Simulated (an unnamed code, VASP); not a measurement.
Two plane-wave programs on Hf2HC

The input INCAR:

```
SYSTEM = Hf2HC
ALGO = Normal
EDIFF = 1E-6
ENCUT = 600
GGA = CA
GGA_COMPAT = .FALSE.
ISIF = 2
ISMEAR = 1
LASPH = .TRUE.
LCHARG = .FALSE.
LREAL = .FALSE.
LWAVE = .FALSE.
NBANDS = 20
NELM = 120
PREC = Accurate
SIGMA = 0.1
```

File KPOINTS:

```
k-points
0
G
  10 10 10
  0 0 0
```

Contents of POSCAR:

```
Hf2HC
1.0
    1.6456450000      0.9501135837      5.1784140000
   -1.6456450000      0.9501135837      5.1784140000
    0.0000000000     -1.9002271675      5.1784140000
Hf H C
2 1 1
Direct
    0.7554426667      0.7554426667      0.7554426667
    0.2445573333      0.2445573333      0.2445573333
    0.0000000000      0.0000000000      0.0000000000
    0.5000000000      0.5000000000      0.5000000000
```

Input for the unnamed code:

```yaml
crystal:
  lattice:
    a: 3.29129
    b: 3.29129
    c: 15.535242
    alpha: 90.0
    beta: 90.0
    gamma: 120.0
  space_group: 166
  atoms:
    - { symbol: Hf, position: [0.6666666666666666, 0.3333333333333333, 0.088776] }
    - { symbol: H, position: [0.0, 0.0, 0.0] }
    - { symbol: C, position: [0.3333333333333333, 0.6666666666666666, 0.16666666666666666] }
  reduce_to_primitive: true
kpoints:
  mp_grid:
    grid: [10, 10, 10]
    shift: [0.0, 0.0, 0.0]
hamiltonian:
  xc: lda
scf:
  mixing:
    algorithm: msr1
    preconditioner: resta
  occupations:
    method: cold
output:
  forces: true
  stress: true
```

Alike in both runs: task single point; functional LDA; k mesh 10 × 10 × 10; no spin polarisation.

|  | VASP | unnamed code |
| --- | --- | --- |
| version | VASP 6.6.1 | unnamed code |
| potentials or method | VASP PAW LDA potentials, release 64 (Hf_pv, H, C), cutoff 600 eV | plane waves, PAW |
| occupations | methfessel-paxton of order 1, width 0.1 eV | cold |
| valence electrons in the cell | 25 | 57 |

|  | VASP | unnamed code | unnamed code less VASP |
| --- | --- | --- | --- |
| pressure (GPa) | -7.4 | -7.5 | -0.07 |
| traceless stress, the component that is largest in VASP (GPa) | 0.30 | 0.36 | +0.058 |
| rms of the force components (eV/Å) | 0.110 | 0.095 | -0.0156 |

LDA's correlation is that of Perdew and Zunger in VASP and of Perdew and Wang (1992) in the unnamed code. Atom by atom the forces differ by 0.016 eV/Å (rms over components). VASP's potentials hold 25 valence electrons a cell and the unnamed code's 57, so a difference there can come from the potentials and not from the codes.

Spin-orbit coupling is off throughout.
